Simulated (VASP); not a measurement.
# HfCl6 in VASP: further runs, part 2 of 2

VASP 6.6.1.

## 3. Single point, PBE

This run uses another cell than the first one, of 38.63 Å³/atom.

File INCAR:

```
SYSTEM = HfCl6
PREC = Accurate
ENCUT = 500
EDIFF = 1E-6
ISMEAR = 0
SIGMA = 0.2
LREAL = .FALSE.
LASPH = .TRUE.
NELM = 120
ALGO = Normal
ISIF = 2
LWAVE = .FALSE.
LCHARG = .FALSE.
GGA = PE
NBANDS = 35
GGA_COMPAT = .FALSE.
```

File KPOINTS:

```
Automatic mesh
0
G
  3 3 3
  0 0 0
```

File POSCAR:

```
HfCl6
1.0
   -4.0735954328      4.0735954328      4.0735954328
    4.0735954328     -4.0735954328      4.0735954328
    4.0735954328      4.0735954328     -4.0735954328
Hf Cl
1 6
Direct
    0.0000000000      0.0000000000      0.0000000000
    0.2992160554      0.2992160554      0.0000000000
    0.2992160554      0.0000000000      0.2992160554
    0.0000000000      0.7007839446      0.7007839446
    0.7007839446      0.0000000000      0.7007839446
    0.7007839446      0.7007839446      0.0000000000
    0.0000000000      0.2992160554      0.2992160554
```

Potentials or basis: VASP PAW PBE potentials, release 64 (Hf_pv, Cl).

Started as:

```bash
> cat potpaw_PBE.64/Hf_pv/POTCAR potpaw_PBE.64/Cl/POTCAR > POTCAR
> mpirun -np 1 vasp_std > vasp.out
```

OUTCAR:

```text
SYSTEM = HfCl6
   PREC = Accurate
   ENCUT = 500
   EDIFF = 1E-6
   ISMEAR = 0
   LREAL = .FALSE.
   LASPH = .TRUE.
   NELM = 120
   ISIF = 2
   GGA = PE

 ion  position               nearest neighbor table
   1  0.000  0.000  0.000-   2 2.44   3 2.44   4 2.44   5 2.44   6 2.44   7 2.44
   2  0.299  0.299  0.000-   1 2.44
   3  0.299  0.000  0.299-   1 2.44
   4  0.000  0.701  0.701-   1 2.44
   5  0.701  0.000  0.701-   1 2.44
   6  0.701  0.701  0.000-   1 2.44
   7  0.000  0.299  0.299-   1 2.44

  LATTYP: Found a body centered cubic cell.
 ALAT       =     8.1471908656

  Lattice vectors:

 A1 = (  -4.0735954328,   4.0735954328,   4.0735954328)
 A2 = (   4.0735954328,  -4.0735954328,   4.0735954328)
 A3 = (   4.0735954328,   4.0735954328,  -4.0735954328)

Analysis of symmetry for initial positions (statically):
=====================================================================
 Subroutine PRICEL returns:
 Original cell was already a primitive cell.

[... 161 lines left out ...]
 val. band max:       -2.9938541573   @ k =   0.3333   0.0000   0.0000
 cond. band min:      -2.9431754237   @ k =  -0.3333   0.3333   0.3333
 fundamental gap:      0.0506787336
 Fermi energy:        -2.9477608345

 k-point     1 :       0.0000    0.0000    0.0000
  band No.  band energies     occupation
      1     -32.4354      2.00000
      2     -32.4354      2.00000
      3     -32.4354      2.00000
      4     -16.3772      2.00000
      5     -15.9140      2.00000
      6     -15.9140      2.00000
[... 141 lines left out ...]
     34       6.1430      0.00000
     35       6.3674      0.00000

------------------------ aborting loop because EDIFF is reached ----------------------------------------

  FORCE on cell =-STRESS in cart. coord.  units (eV):
  Direction    XX          YY          ZZ          XY          YZ          ZX
  --------------------------------------------------------------------------------------
  -------------------------------------------------------------------------------------
  Total        0.3209849      0.3209849      0.3209849      0.0000000      0.0000000      0.0000000
  in kB        1.9019604      1.9019604      1.9019604      0.0000000      0.0000000      0.0000000
  external PRESSURE =       1.9019604 kB  Pullay stress =       0.0000000 kB

 VOLUME and BASIS-vectors are now :
 -----------------------------------------------------------------------------
  energy-cutoff  :      500.00
  volume of cell :      270.39
      direct lattice vectors                 reciprocal lattice vectors
    -4.073595433  4.073595433  4.073595433     0.000000000  0.122741693  0.122741693
     4.073595433 -4.073595433  4.073595433     0.122741693  0.000000000  0.122741693
     4.073595433  4.073595433 -4.073595433     0.122741693  0.122741693  0.000000000

 POSITION                                       TOTAL-FORCE (eV/Angst)
 -----------------------------------------------------------------------------------
      0.00000      0.00000      0.00000         0.000000      0.000000      0.000000
      0.00000      0.00000      2.43777        -0.000000      0.000000     -0.101367
      0.00000      2.43777      0.00000         0.000000     -0.101367      0.000000
      5.70942      0.00000      0.00000         0.101367      0.000000      0.000000
      0.00000      5.70942      0.00000         0.000000      0.101367      0.000000
      0.00000      0.00000      5.70942        -0.000000     -0.000000      0.101367
      2.43777      0.00000      0.00000        -0.101367      0.000000      0.000000
 -----------------------------------------------------------------------------------
    total drift:                               -0.000000     -0.000000      0.000000

  FREE ENERGIE OF THE ION-ELECTRON SYSTEM (eV)
  ---------------------------------------------------
  free  energy   TOTEN  =       -28.2030113292 eV

  energy  without entropy=      -27.8760907573  energy(sigma->0) =      -28.03955104
```

OSZICAR:

```text
N       E                     dE             d eps       ncg     rms          rms(c)
DAV:   1     0.353641683995E+03    0.35364E+03   -0.22089E+04   304   0.119E+03
DAV:   2     0.469054406276E+01   -0.34895E+03   -0.34320E+03   402   0.246E+02
DAV:   3    -0.291635484990E+02   -0.33854E+02   -0.33351E+02   317   0.783E+01
DAV:   4    -0.297732297638E+02   -0.60968E+00   -0.60784E+00   360   0.126E+01
DAV:   5    -0.297885718004E+02   -0.15342E-01   -0.15333E-01   341   0.202E+00    0.510E+01
DAV:   6    -0.283302870368E+02    0.14583E+01   -0.23130E+00   306   0.694E+00    0.376E+01
DAV:   7    -0.283170930383E+02    0.13194E-01   -0.16959E+00   324   0.634E+00    0.419E+00
DAV:   8    -0.282051134075E+02    0.11198E+00   -0.39204E-01   306   0.328E+00    0.239E+00
DAV:   9    -0.282032341058E+02    0.18793E-02   -0.31028E-02   328   0.882E-01    0.103E+00
DAV:  10    -0.282029690554E+02    0.26505E-03   -0.34360E-03   357   0.253E-01    0.763E-01
DAV:  11    -0.282030067540E+02   -0.37699E-04   -0.13727E-04   333   0.729E-02    0.130E-01
DAV:  12    -0.282030129606E+02   -0.62067E-05   -0.17783E-05   352   0.209E-02    0.438E-02
DAV:  13    -0.282030116971E+02    0.12635E-05   -0.57497E-06   301   0.134E-02    0.750E-03
DAV:  14    -0.282030113292E+02    0.36793E-06   -0.10162E-06   224   0.539E-03
   1 F= -.28203011E+02 E0= -.28039551E+02  d E =-.326921E+00
```

stdout:

```text
POSCAR found type information on POSCAR HfCl
 POSCAR found :  2 types and       7 ions
 scaLAPACK will be used
 LDA part: xc-table for (Slater+PW92), standard interpolation
 POSCAR, INCAR and KPOINTS ok, starting setup
 FFT: planning ... GRIDC
 FFT: planning ... GRID_SOFT
 FFT: planning ... GRID
 WAVECAR not read
 entering main loop
```

It took 49 s on 1 thread of Intel Xeon 8481C, shared host; peak memory 0.38 GiB.

What came out:

```yaml
Free_energy: -28.2030 eV
Pressure: 0.2 GPa
Largest_force: 0.101 eV/Å
Band_gap_on_the_k_mesh: zero (bands 26 and 27 overlap by 0.17 eV)
```

Forces on the atoms (eV/Å):
```
Hf   0.000  0.000  0.000
Cl   0.000  0.000 -0.101
Cl   0.000 -0.101  0.000
Cl   0.101  0.000  0.000
Cl   0.000  0.101  0.000
Cl   0.000  0.000  0.101
Cl  -0.101  0.000  0.000
```

Caveat: the k points lie up to 0.36 Å⁻¹ apart; spin-orbit coupling is left out, which moves the levels of the heavy elements.

## 4. Single point, PBE

This run uses another cell than the first one, of 43.39 Å³/atom.

File INCAR:

```
SYSTEM = HfCl6
ALGO = Normal
EDIFF = 1E-6
ENCUT = 500
GGA = PE
GGA_COMPAT = .False.
ISIF = 2
ISMEAR = 0
LASPH = .True.
LCHARG = .True.
LELF = .True.
LREAL = .False.
LVHAR = .True.
LWAVE = .False.
NBANDS = 35
NELM = 120
PREC = Accurate
SIGMA = 0.2
```

File KPOINTS:

```
k-points
0
Gamma
  3 3 3
  0 0 0
```

File POSCAR:

```
HfCl6
1.0
   -4.2346139988      4.2346139988      4.2346139988
    4.2346139988     -4.2346139988      4.2346139988
    4.2346139988      4.2346139988     -4.2346139988
Hf Cl
1 6
Direct
    0.0000000000      0.0000000000      0.0000000000
    0.0000000000      0.2885379242      0.2885379242
    0.0000000000      0.7114620758      0.7114620758
    0.2885379242      0.0000000000      0.2885379242
    0.7114620758      0.0000000000      0.7114620758
    0.2885379242      0.2885379242      0.0000000000
    0.7114620758      0.7114620758      0.0000000000
```

Potentials or basis: VASP PAW PBE potentials, release 64 (Hf_pv, Cl).

Started as:

```bash
> cat potpaw_PBE.64/Hf_pv/POTCAR potpaw_PBE.64/Cl/POTCAR > POTCAR
> mpirun -np 1 vasp_std > vasp.out
```

OUTCAR:

```text
SYSTEM = HfCl6
   EDIFF = 1E-6
   ENCUT = 500
   GGA = PE
   ISIF = 2
   ISMEAR = 0
   LASPH = .True.
   LREAL = .False.
   NELM = 120
   PREC = Accurate

 ion  position               nearest neighbor table
   1  0.000  0.000  0.000-   2 2.44   3 2.44   4 2.44   5 2.44   6 2.44   7 2.44
   2  0.000  0.289  0.289-   1 2.44
   3  0.000  0.711  0.711-   1 2.44
   4  0.289  0.000  0.289-   1 2.44
   5  0.711  0.000  0.711-   1 2.44
   6  0.289  0.289  0.000-   1 2.44
   7  0.711  0.711  0.000-   1 2.44

  LATTYP: Found a body centered cubic cell.
[... 336 lines left out ...]
  -------------------------------------------------------------------------------------
  Total       -0.3614596     -0.3614596     -0.3614596      0.0000000      0.0000000     -0.0000000
  in kB       -1.9066405     -1.9066405     -1.9066405      0.0000000      0.0000000     -0.0000000
  external PRESSURE =      -1.9066405 kB  Pullay stress =       0.0000000 kB

 VOLUME and BASIS-vectors are now :
 -----------------------------------------------------------------------------
  energy-cutoff  :      500.00
  volume of cell :      303.74
      direct lattice vectors                 reciprocal lattice vectors
    -4.234613999  4.234613999  4.234613999     0.000000000  0.118074516  0.118074516
     4.234613999 -4.234613999  4.234613999     0.118074516  0.000000000  0.118074516
     4.234613999  4.234613999 -4.234613999     0.118074516  0.118074516  0.000000000

 POSITION                                       TOTAL-FORCE (eV/Angst)
 -----------------------------------------------------------------------------------
      0.00000      0.00000      0.00000        -0.000000      0.000000     -0.000000
      2.44369      0.00000      0.00000        -0.110792      0.000000     -0.000000
      6.02553      0.00000      0.00000         0.110792      0.000000     -0.000000
      0.00000      2.44369      0.00000        -0.000000     -0.110792     -0.000000
      0.00000      6.02553      0.00000        -0.000000      0.110792     -0.000000
      0.00000      0.00000      2.44369        -0.000000      0.000000     -0.110792
      0.00000      0.00000      6.02553        -0.000000      0.000000      0.110792
 -----------------------------------------------------------------------------------
    total drift:                                0.000000      0.000000     -0.000000

  FREE ENERGIE OF THE ION-ELECTRON SYSTEM (eV)
  ---------------------------------------------------
  free  energy   TOTEN  =       -28.2643605444 eV

  energy  without entropy=      -27.9455953165  energy(sigma->0) =      -28.10497793
```

stdout:

```text
POSCAR found type information on POSCAR HfCl
 POSCAR found :  2 types and       7 ions
 scaLAPACK will be used
 LDA part: xc-table for (Slater+PW92), standard interpolation
 POSCAR, INCAR and KPOINTS ok, starting setup
 FFT: planning ... GRIDC
 FFT: planning ... GRID_SOFT
 FFT: planning ... GRID
 WAVECAR not read
 entering main loop
```

It took 68 s on 1 thread of Intel Xeon (Emerald Rapids), shared host; peak memory 0.4 GiB.

What came out:

```yaml
Free_energy: -28.2644 eV
Pressure: -0.2 GPa
Largest_force: 0.111 eV/Å
Band_gap_on_the_k_mesh: zero (bands 26 and 27 overlap by 0.10 eV)
```

Forces on the atoms (eV/Å):
```
Hf   0.000  0.000  0.000
Cl  -0.111  0.000  0.000
Cl   0.111  0.000  0.000
Cl   0.000 -0.111  0.000
Cl   0.000  0.111  0.000
Cl   0.000  0.000 -0.111
Cl   0.000  0.000  0.111
```

Caveat: spin-orbit coupling is left out, which moves the levels of the heavy elements.

## 5. The runs side by side

| cell | gap on the mesh (eV) | pressure (GPa) | largest force (eV/Å) |
| --- | --- | --- | --- |
| a = 7.396 Å, angles 109.3, 109.3, 109.9°, 7 atoms, atomic positions A | none | -0.1 | 0.05 |
| a = 7.056 Å, angles 109.5°, 7 atoms, atomic positions B | none | 0.2 | 0.10 |
| a = 7.335 Å, angles 109.5°, 7 atoms, atomic positions C | none | -0.2 | 0.11 |

Alike in all rows: task single point; level PBE; potentials or basis VASP PAW PBE potentials, release 64 (Hf_pv, Cl); no spin polarisation; k mesh 3 × 3 × 3; cutoff (eV) 500; smearing gaussian 0.2 eV.

Caveats: some runs use coarse meshes; spin-orbit coupling is left out, which moves the levels of the heavy elements.

Total energies depend on the potentials used, so only differences within one code and one set of settings carry meaning.

The gap in the log of VASP goes by the Fermi energy; the results here count the filled bands.